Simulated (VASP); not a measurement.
**K7ScTa8O24 (a cell with a defect): single point with PBEsol**

K7ScTa8O24 (a cell with a defect):

```
CELL_PARAMETERS angstrom
7.97088 0.00000 0.00000
0.00000 7.97088 0.00000
0.00000 0.00000 7.97088
ATOMIC_POSITIONS crystal
K 0.00182 0.00146 0.01082
K 0.00302 0.00279 0.49149
K 0.00039 0.49961 0.00754
K 0.00241 0.49960 0.49448
K 0.50033 0.99979 0.00743
K 0.50032 0.00222 0.49447
K 0.49982 0.49893 0.01367
Sc 0.51194 0.51348 0.59705
Ta 0.25340 0.25266 0.25450
Ta 0.25014 0.24986 0.75139
Ta 0.25461 0.75044 0.25508
Ta 0.24757 0.75690 0.75416
Ta 0.75131 0.25358 0.25488
Ta 0.75705 0.24760 0.75357
Ta 0.75026 0.74952 0.25740
Ta 0.75765 0.75738 0.75725
O 0.25396 0.25264 0.98967
O 0.24547 0.24588 0.49534
O 0.24329 0.74426 0.99177
O 0.26125 0.74520 0.49757
O 0.74397 0.24389 0.99138
O 0.74780 0.25770 0.49721
O 0.75161 0.74986 0.99388
O 0.72157 0.72275 0.50019
O 0.99731 0.24713 0.24234
O 0.00102 0.25871 0.74668
O 0.99552 0.74679 0.25624
O 0.99950 0.74569 0.73758
O 0.49811 0.24711 0.24759
O 0.50161 0.27454 0.72244
O 0.49701 0.74684 0.23889
O 0.50001 0.73133 0.74156
O 0.24758 0.99660 0.24344
O 0.25906 0.00063 0.74591
O 0.24784 0.49750 0.24682
O 0.27392 0.50143 0.72388
O 0.74755 0.99483 0.25478
O 0.74551 0.99911 0.73876
O 0.74723 0.49635 0.24030
O 0.73178 0.49979 0.73948
```

```
Program             : VASP 6.6.1
Task                : single point
Functional          : PBEsol
Potentials or basis : VASP PAW PBE potentials, release 64 (K_sv, Sc_sv, Ta_pv, O)
Cutoff              : 520 eV
k mesh              : 1 × 1 × 1, shifted
Occupations         : fermi-dirac, width 0.05 eV
Spin                : no spin polarisation
```

```
Largest force : 0.211 eV/Å
```

Forces on the atoms (eV/Å):
```
K   -0.004 -0.009 -0.014
K    0.000 -0.003 -0.001
K    0.001 -0.001 -0.009
K   -0.004 -0.004 -0.002
K   -0.005  0.004 -0.006
K   -0.004 -0.009 -0.001
K   -0.009 -0.007 -0.008
Sc  -0.021 -0.012 -0.132
Ta  -0.107 -0.096 -0.143
Ta  -0.060 -0.058 -0.109
Ta  -0.145 -0.107 -0.103
Ta  -0.056 -0.063 -0.106
Ta  -0.114 -0.136 -0.114
Ta  -0.067 -0.058 -0.095
Ta  -0.090 -0.088 -0.125
Ta  -0.092 -0.091 -0.097
O    0.039  0.036  0.109
O    0.059  0.054  0.098
O    0.021  0.023  0.108
O    0.053  0.019  0.069
O    0.026  0.019  0.110
O    0.022  0.061  0.066
O    0.014  0.017  0.130
O    0.023  0.012  0.078
O    0.066  0.023  0.015
O    0.017 -0.012  0.007
O    0.064  0.020  0.017
O    0.061  0.002  0.009
O    0.061  0.021  0.033
O    0.008 -0.028  0.015
O    0.081  0.027  0.021
O    0.071  0.036  0.029
O    0.027  0.062  0.012
O   -0.012  0.022  0.012
O    0.018  0.053  0.034
O   -0.025  0.001  0.014
O    0.018  0.061  0.022
O    0.005  0.069  0.005
O    0.027  0.072  0.020
O    0.032  0.068  0.031
```

Levels at points of the mesh, in eV from the Fermi level:
| k point | band 149 | band 150 | band 151 | band 152 | band 153 | band 154 | band 155 | band 156 |
| --- | --- | --- | --- | --- | --- | --- | --- | --- |
| (0.25, 0.25, 0.25) | -1.61 | -1.60 | -1.55 | -1.28 | 1.35 | 1.80 | 1.82 | 1.89 |

Wall time 17 min on 1 thread of Intel(R) Xeon(R) Processor (Emerald Rapids), on a shared host, peak memory 0.64 GiB.

Caveat: the cell carries a net charge on a neutralising background, which shifts energy and pressure; the cell is charged against a uniform background, so pressure and absolute levels hang on convention; the PAW data sets were made with another functional, which shifts forces and pressure a little; spin-orbit coupling is left out, which moves the levels of the heavy elements.
